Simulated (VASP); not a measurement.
# Mo2W3 (R-3m) in VASP: single point with PBE

Aim: the single point of Mo2W3 with PBE.

Everything below comes from runs of VASP 6.6.1. Logs are shortened: lines on timing, memory, paths and dates and some standing lists are left out, and cuts for length are marked.

**1. The cell of the first run**

The structure is trigonal, space group R-3m (No. 166). The conventional cell has a = 4.481 Å, b = 4.481 Å, c = 13.795 Å, α = 90.00°, β = 90.00°, γ = 120.00°. Mo (site symmetry 3m) has 10 W at 2.75 to 3.18 Å and 4 Mo at 2.76 to 3.17 Å within 3.6 Å. W (site symmetry 3m) has 7 Mo at 2.75 to 3.18 Å and 7 W at 2.75 to 3.17 Å within 3.6 Å. W (site symmetry -3m) has 6 Mo at 2.75 Å and 8 W at 2.76 to 3.17 Å within 3.6 Å.

**2. Single point, PBE**

Contents of INCAR:

```
SYSTEM = Mo2W3
ALGO = Normal ; EDIFF = 1E-6
ENCUT = 500 ; GGA = PE
GGA_COMPAT = .FALSE. ; ISIF = 2
ISMEAR = 0 ; LASPH = .TRUE.
LCHARG = .FALSE. ; LREAL = .FALSE.
LWAVE = .FALSE. ; NBANDS = 43
NELM = 120 ; PREC = Accurate
SIGMA = 0.1
```

Contents of KPOINTS:

```
k-points
0
G
  6 6 6
  0 0 0
```

Contents of POSCAR:

```
Mo2W3
1.0
    2.2403530174      1.2934684177      4.5984995882
   -2.2403530174      1.2934684177      4.5984995882
    0.0000000000     -2.5869368353      4.5984995882
Mo W
2 3
Direct
    0.6000776292      0.6000776292      0.6000776292
    0.3999223708      0.3999223708      0.3999223708
    0.2000606484      0.2000606484      0.2000606484
    0.0000000000      0.0000000000      0.0000000000
    0.7999393516      0.7999393516      0.7999393516
```

Potentials or basis: VASP PAW PBE potentials, release 64 (Mo_sv, W_sv).

Started as:

```console
> cat potpaw_PBE.64/Mo_sv/POTCAR potpaw_PBE.64/W_sv/POTCAR > POTCAR
> mpirun -np 1 vasp_std > vasp.out
```

OUTCAR:

```text
SYSTEM = Mo2W3
   EDIFF = 1E-6
   ENCUT = 500
   GGA = PE
   ISIF = 2
   ISMEAR = 0
   LASPH = .TRUE.
   LREAL = .FALSE.
   NELM = 120
   PREC = Accurate

 ion  position               nearest neighbor table
   1  0.600  0.600  0.600-   4 2.75   4 2.75   4 2.75   3 2.75   3 2.75   3 2.75   5 2.76   2 2.76
                             2 3.17   2 3.17   2 3.17   5 3.18   5 3.18   5 3.18
   2  0.400  0.400  0.400-   4 2.75   4 2.75   4 2.75   5 2.75   5 2.75   5 2.75   3 2.76   1 2.76
                             1 3.17   1 3.17   1 3.17   3 3.18   3 3.18   3 3.18
   3  0.200  0.200  0.200-   1 2.75   1 2.75   1 2.75   5 2.75   5 2.75   5 2.75   2 2.76   4 2.76
                             4 3.17   4 3.17   4 3.17   2 3.18   2 3.18   2 3.18
   4  0.000  0.000  0.000-   1 2.75   2 2.75   1 2.75   1 2.75   2 2.75   2 2.75   5 2.76   3 2.76
                             5 3.17   3 3.17   5 3.17   3 3.17   5 3.17   3 3.17
   5  0.800  0.800  0.800-   2 2.75   2 2.75   2 2.75   3 2.75   3 2.75   3 2.75   1 2.76   4 2.76
                             4 3.17   4 3.17   4 3.17   1 3.18   1 3.18   1 3.18

  LATTYP: Found a trigonal (rhomboedric) cell.
 ALAT       =     5.2762146140
 COS(alpha) =     0.6394064089

  Lattice vectors:

 A1 = (   2.2403530174,   1.2934684177,   4.5984995882)
 A2 = (  -2.2403530174,   1.2934684177,   4.5984995882)
 A3 = (   0.0000000000,  -2.5869368353,   4.5984995882)

Analysis of symmetry for initial positions (statically):
=====================================================================
 Subroutine PRICEL returns:
 Original cell was already a primitive cell.

 Routine SETGRP: Setting up the symmetry group for a
 trigonal (rhombohedral) supercell.

 Subroutine GETGRP returns: Found 12 space group operations
 (whereof 12 operations were pure point group operations)
 out of a pool of 12 trial point group operations.

The static configuration has the point symmetry D_3d.

Analysis of symmetry for dynamics (positions and initial velocities):
=====================================================================
 Subroutine PRICEL returns:
 Original cell was already a primitive cell.

 Routine SETGRP: Setting up the symmetry group for a
 trigonal (rhombohedral) supercell.

 Subroutine GETGRP returns: Found 12 space group operations
 (whereof 12 operations were pure point group operations)
 out of a pool of 12 trial point group operations.

The dynamic configuration has the point symmetry D_3d.

 Subroutine INISYM returns: Found 12 space group operations
 (whereof 12 operations are pure point group operations),
 and found     1 'primitive' translations

----------------------------------------------------------------------------------------

                                     Primitive cell

  volume of cell :      79.9539

  direct lattice vectors                    reciprocal lattice vectors
     2.240353017  1.293468418  4.598499588     0.223179113  0.128852521  0.072487412
    -2.240353017  1.293468418  4.598499588    -0.223179113  0.128852521  0.072487412
     0.000000000 -2.586936835  4.598499588     0.000000000 -0.257705042  0.072487412

  length of vectors
     5.276214614  5.276214614  5.276214614     0.267705648  0.267705648  0.267705648

  position of ions in fractional coordinates (direct lattice)
     0.600077629  0.600077629  0.600077629
     0.399922371  0.399922371  0.399922371
     0.200060648  0.200060648  0.200060648
     0.000000000  0.000000000  0.000000000
     0.799939352  0.799939352  0.799939352

  ion indices of the primitive-cell ions
   primitive index   ion index
                 1           1
                 2           2
                 3           3
                 4           4
                 5           5

----------------------------------------------------------------------------------------

 KPOINTS: k-points

Automatic generation of k-mesh.
 Grid dimensions read from file:
 generate k-points for:    6    6    6

 Generating k-lattice:

  Cartesian coordinates                     Fractional coordinates (reciprocal lattice)
     0.037196519  0.021475420  0.012081235     0.166666667  0.000000000  0.000000000
    -0.037196519  0.021475420  0.012081235     0.000000000  0.166666667  0.000000000
     0.000000000 -0.042950840  0.012081235     0.000000000  0.000000000  0.166666667

  Length of vectors
     0.044617608  0.044617608  0.044617608

  Shift w.r.t. Gamma in fractional coordinates (k-lattice)
     0.000000000  0.000000000  0.000000000

 Subroutine IBZKPT returns following result:
 ===========================================

 Found     32 irreducible k-points:

 Following reciprocal coordinates:
            Coordinates               Weight
  0.000000  0.000000  0.000000      1.000000
  0.166667  0.000000  0.000000      6.000000
  0.333333 -0.000000 -0.000000      6.000000
  0.500000  0.000000  0.000000      3.000000
  0.166667  0.166667 -0.000000      6.000000
  0.333333  0.166667 -0.000000     12.000000
[... 16 lines left out ...]
  0.500000  0.500000  0.166667      6.000000
 -0.333333  0.500000  0.166667     12.000000
 [... further k-points ...]
   k-points           NKPTS =     32   k-points in BZ     NKDIM =     32   number of bands    NBANDS=     43
   number of dos      NEDOS =    301   number of ions     NIONS =      5
   total plane-waves  NPLWV =  64000
   dimension x,y,z NGX =    40 NGY =   40 NGZ =   40
   dimension x,y,z NGXF=    80 NGYF=   80 NGZF=   80
   ions per type =               2   3
   NGX,Y,Z   is equivalent  to a cutoff of  12.60, 12.60, 12.60 a.u.
   NGXF,Y,Z  is equivalent  to a cutoff of  25.21, 25.21, 25.21 a.u.
 SYSTEM =  Mo2W3
   PREC   = accura    normal or accurate (medium, high low for compatibility)
   ISTART =      0    job   : 0-new  1-cont  2-samecut
   ICHARG =      2    charge: 1-file 2-atom 10-const
   ISPIN  =      1    spin polarized calculation?
   LNONCOLLINEAR =      F non collinear calculations
   LSORBIT =      F    spin-orbit coupling
   LASPH  =      T    aspherical Exc in radial PAW
   ENCUT  =  500.0 eV  36.75 Ry    6.06 a.u.   9.62  9.62  9.62*2*pi/ulx,y,z
   NELM   =    120;   NELMIN=  2; NELMDL= -5     # of ELM steps
   EDIFF  = 0.1E-05   stopping-criterion for ELM
   LREAL  =      F    real-space projection
   EDIFFG = 0.1E-04   stopping-criterion for IOM
   NSW    =      0    number of steps for IOM
   IBRION =     -1    ionic relax: 0-MD 1-quasi-New 2-CG
   NFREE  =      0    steps in history (QN), initial steepest desc. (CG)
   ISIF   =      2    stress and relaxation
   ISYM   =      2    0-nonsym 1-usesym 2-fastsym
   POTIM  = 0.5000    time-step for ionic-motion
   TEBEG  =    0.0;   TEEND  =   0.0 temperature during run
   PSTRESS=    0.0 pullay stress
   NELECT =      70.0000    total number of electrons
   NUPDOWN=      -1.0000    fix difference up-down
   EMIN   =  10.00;   EMAX   =-10.00  energy-range for DOS
   EFERMI =   0.00;   METHOD = LEGACY
   ISMEAR =     0;   SIGMA  =   0.10  broadening in eV -4-tet -1-fermi 0-gaus
   EFERMI_NEDOS =   21; number of points for ismear=-14 and -15
   IALGO  =     38    algorithm
   IMIX   =      4    mixing-type and parameters
     AMIX     =   0.40;   BMIX     =  1.00
     AMIX_MAG =   1.60;   BMIX_MAG =  1.00
  volume/ion in A,a.u.               =      15.99       107.91
  Fermi-wavevector in a.u.,A,eV,Ry     =   1.566129  2.959555 33.371839  2.452761
  Thomas-Fermi vector in A             =   2.668503
   LORBIT       =      0    0 simple, 1 ext, 2 COOP (PROOUT), +10 PAW based schemes
   GGA     = PE    functional components
   LHFCALC =     F    Hartree Fock is set to
   AEXX    =    0.0000 exact exchange contribution
   IVDW    =     0    specifies the selected vdW correction
   LEPSILON=     F    determine dielectric tensor
   LRPA    =     F    only Hartree local field effects (RPA)
 non-spin polarized calculation
 Gauss-broadening in eV      SIGMA  =   0.10
  energy-cutoff  :      500.00
  volume of cell :       79.95
 maximum number of plane-waves:      2048
 NGX is ok and might be reduce to    40

 number of electron      70.0000000 magnetization

 Free energy of the ion-electron system (eV)
  ---------------------------------------------------
  ext. energy  EPLUGINS =         0.00000000
  ---------------------------------------------------
  free energy    TOTEN  =       -60.76137320 eV

  energy without entropy =      -60.75089326  energy(sigma->0) =      -60.75613323

 E-fermi :  11.6880     XC(G=0): -13.4629

 val. band max:       11.6525787647   @ k =  -0.3333  -0.3333   0.1667
 cond. band min:      11.7082663329   @ k =   0.3333  -0.0000  -0.0000
 fundamental gap:      0.0556875682
 Fermi energy:        11.6879993433

 k-point     1 :       0.0000    0.0000    0.0000
  band No.  band energies     occupation
      1     -62.4876      2.00000
      2     -62.4203      2.00000
      3     -62.3499      2.00000
      4     -49.3852      2.00000
      5     -49.3089      2.00000
      6     -27.0019      2.00000
[... 35 lines left out ...]
     42      14.4819      0.00000
     43      14.7001      0.00000

 k-point     2 :       0.1667    0.0000    0.0000
  band No.  band energies     occupation
      1     -62.4854      2.00000
      2     -62.4175      2.00000
      3     -62.3549      2.00000
      4     -49.3836      2.00000
      5     -49.3111      2.00000
      6     -27.0284      2.00000
[... 35 lines left out ...]
     42      14.0521      0.00000
     43      14.5994      0.00000

 k-point     3 :       0.3333   -0.0000   -0.0000
  band No.  band energies     occupation
      1     -62.4811      2.00000
      2     -62.4087      2.00000
      3     -62.3678      2.00000
      4     -49.3799      2.00000
      5     -49.3159      2.00000
      6     -27.0628      2.00000
[... 919 lines left out ...]
      6     -26.9881      2.00000
[... 35 lines left out ...]
     42      14.1218      0.00000
     43      14.1643      0.00000

 k-point    24 :      -0.3333    0.5000    0.1667
  band No.  band energies     occupation
      1     -62.4749      2.00000
      2     -62.4069      2.00000
      3     -62.3758      2.00000
      4     -49.3682      2.00000
      5     -49.3284      2.00000
      6     -26.9929      2.00000
[... 35 lines left out ...]
     42      14.3091      0.00000
     43      14.3977      0.00000

 [... further k-points ...]

------------------------ aborting loop because EDIFF is reached ----------------------------------------

  FORCE on cell =-STRESS in cart. coord.  units (eV):
  Direction    XX          YY          ZZ          XY          YZ          ZX
  --------------------------------------------------------------------------------------
  -------------------------------------------------------------------------------------
  Total        0.6616893      0.6616893     -0.4690422     -0.0000000     -0.0000000      0.0000000
  in kB       13.2594346     13.2594346     -9.3990244     -0.0000000     -0.0000000      0.0000000
  external PRESSURE =       5.7066149 kB  Pullay stress =       0.0000000 kB

 VOLUME and BASIS-vectors are now :
 -----------------------------------------------------------------------------
  energy-cutoff  :      500.00
  volume of cell :       79.95
      direct lattice vectors                 reciprocal lattice vectors
     2.240353017  1.293468418  4.598499588     0.223179113  0.128852521  0.072487412
    -2.240353017  1.293468418  4.598499588    -0.223179113  0.128852521  0.072487412
     0.000000000 -2.586936835  4.598499588     0.000000000 -0.257705042  0.072487412

 POSITION                                       TOTAL-FORCE (eV/Angst)
 -----------------------------------------------------------------------------------
      0.00000      0.00000      8.27837         0.000000     -0.000000     -0.009812
      0.00000      0.00000      5.51713         0.000000      0.000000      0.009812
      0.00000      0.00000      2.75994         0.000000      0.000000      0.059468
      0.00000      0.00000      0.00000         0.000000      0.000000     -0.000000
      0.00000      0.00000     11.03556         0.000000     -0.000000     -0.059468
 -----------------------------------------------------------------------------------
    total drift:                                0.000000     -0.000000      0.000000

  FREE ENERGIE OF THE ION-ELECTRON SYSTEM (eV)
  ---------------------------------------------------
  free  energy   TOTEN  =       -60.7613731978 eV

  energy  without entropy=      -60.7508932599  energy(sigma->0) =      -60.75613323
```

Run time: 2 min. Hardware: 1 thread of Intel Xeon (Emerald Rapids), shared host; peak memory 0.28 GiB.

Results:

| Quantity | Value |
| --- | --- |
| Free energy | -60.7614 eV |
| Pressure | 0.6 GPa |
| Largest force | 0.059 eV/Å |
| Band gap on the k mesh | zero (bands 35 and 36 overlap by 2.87 eV) |

Forces on the atoms (eV/Å):
```
Mo   0.000  0.000 -0.010
Mo   0.000  0.000  0.010
W    0.000  0.000  0.059
W    0.000  0.000  0.000
W    0.000  0.000 -0.059
```

Caveat: spin-orbit coupling is left out, which moves the levels of the heavy elements.

The gap in the log of VASP goes by the Fermi energy; the results here count the filled bands.